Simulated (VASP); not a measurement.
Write the native input for VASP 6.6.1 that does the following.

```
Task                   : single point
Functional             : PBE
Dispersion             : D3(BJ)
Potentials or basis    : VASP PAW PBE potentials, release 64 (Ga_d, N)
Cutoff                 : 520 eV
k mesh                 : 12 × 12 × 1
Occupations            : gaussian, width 0.02 eV
Spin                   : no spin polarisation
Dipole correction      : yes
Further INCAR settings : ALGO = Normal; EDIFF = 1e-06; NBANDS = 16; NELMDL = -8
```

The structure of GaN lies in POSCAR:

```
GaN
1.0
    3.0280000000      0.0000000000      0.0000000000
   -1.5140000000      2.6223249227      0.0000000000
    0.0000000000      0.0000000000     28.0000000000
Ga N
1 1
Direct
    0.3333333333      0.6666666667      0.5153035714
    0.6666666667      0.3333333333      0.4846964286
```

One way to write it, as run:

INCAR

```
ALGO = Normal
DIPOL = 0.5 0.5 0.500
EDIFF = 1E-6
ENCUT = 520
GGA = PE
GGA_COMPAT = False
IDIPOL = 3
ISIF = 2
ISMEAR = 0
IVDW = 12
LASPH = True
LCHARG = False
LDIPOL = True
LREAL = False
LWAVE = False
NBANDS = 16
NELM = 120
NELMDL = -8
PREC = Accurate
SIGMA = 0.02
```

KPOINTS

```
k-points
0
Gamma
  12 12 1
```

Potentials or basis: VASP PAW PBE potentials, release 64 (Ga_d, N).

The run is started by

```bash
$ cat potpaw_PBE.64/Ga_d/POTCAR potpaw_PBE.64/N/POTCAR > POTCAR
$ mpirun -np 1 vasp_std > vasp.out
```

Results of the run:

```
Largest force              : 3.889 eV/Å
Band gap on the k mesh     : zero (filled and empty bands touch)
Dispersion energy per atom : -0.098 eV
```

It took 4.1 min on 1 thread of Intel Xeon 8481C (shared host), peak memory 0.35 GiB.
